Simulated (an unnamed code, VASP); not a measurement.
**One calculation of Ag2O3, two programs**

```
Ag O
1.0
     4.95500    0.00000    0.00000
     0.00000    4.95500    0.00000
     0.00000    0.00000    4.95500
Ag O
4 6
Direct
  0.25000 0.25000 0.25000
  0.25000 0.75000 0.75000
  0.75000 0.75000 0.25000
  0.75000 0.25000 0.75000
  0.50000 0.00000 0.00000
  0.50000 0.00000 0.50000
  0.00000 0.50000 0.00000
  0.50000 0.50000 0.00000
  0.00000 0.50000 0.50000
  0.00000 0.00000 0.50000
```

Alike in both runs: functional r2SCAN; k mesh 7 × 7 × 7; occupations fermi-dirac, width 0.1 eV; no spin polarisation.

The unnamed code relaxed the structure, and its values are those at the end. VASP's run is a single point on that final structure, the one shown.

```csv
,VASP,unnamed code
version,VASP 6.6.1,unnamed code
potentials or method,"VASP PAW PBE potentials, release 64 (Ag, O)",PAW plane waves
plane-wave cutoff (eV),520,500
valence electrons in the cell,80,112
```

The unnamed code gave:

| Item | Value |
| --- | --- |
| pressure (GPa) | 6.7 |

Task: Which values does VASP return?

Result: Pressure (GPa): 6.8.

VASP's potentials were made for PBE, not for r2SCAN. VASP's potentials hold 80 valence electrons a cell and the unnamed code's 112, so a difference there can come from the potentials and not from the codes. The unnamed code's warnings: stress scf threshold loose.

How long it took:

- unnamed code: 23 s of wall time on 4 threads of an Intel Xeon Platinum 8259CL (Skylake/Cascade Lake), started by `dft run input.yaml --threads 4 --pin off --max-ram 10240MiB --backend cpu --events-out ev --progress --plain --runs-dir out`.

Each run was timed once on a host shared with other jobs, which can slow it. The unnamed code's time covers its whole relaxation. The unnamed code was a development build.
